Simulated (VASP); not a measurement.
Input of a VASP 6.6.1 run:

File INCAR:

```
PREC = Accurate
ENCUT = 600
EDIFF = 1E-6
ISMEAR = 1
SIGMA = 0.02
LREAL = False
LASPH = True
NELM = 120
ALGO = Normal
ISIF = 2
LWAVE = False
LCHARG = False
GGA = PE
NBANDS = 12
GGA_COMPAT = False
```

File KPOINTS:

```
Automatic mesh
0
Gamma
  6 6 4
```

The input POSCAR:

```
MgC2
1.0
    2.6529854749      0.0000000000      0.0000000000
   -1.3264927375      2.2975528172      0.0000000000
    0.0000000000      0.0000000000      4.1134687004
Mg C
1 2
Direct
    0.0000000000      0.0000000000      0.0000000000
    0.3333333333      0.6666666667      0.4388672716
    0.6666666667      0.3333333333      0.5611327284
```

Potentials or basis: VASP PAW PBE potentials, release 64 (Mg, C).

Command:

```console
$ cat potpaw_PBE.64/Mg/POTCAR potpaw_PBE.64/C/POTCAR > POTCAR
$ mpirun -np 1 vasp_std > vasp.out
```

What does it give for the largest force?

0.033 eV/Å.

Predict the band gap on the k mesh.

0.43 eV (least direct gap 0.56 eV).

Stress tensor (GPa, compression positive):
```
 0.06  0.00  0.00
 0.00  0.06  0.00
 0.00  0.00 -0.90
```

Caveat: the k points lie up to 0.46 Å⁻¹ apart. A k mesh can miss the band edges.

Cost: the PBE single point behind this (3 atoms in its input) took 14 s of wall time on one MPI rank of Intel Xeon 8481C. The host was shared, so the time is rough.
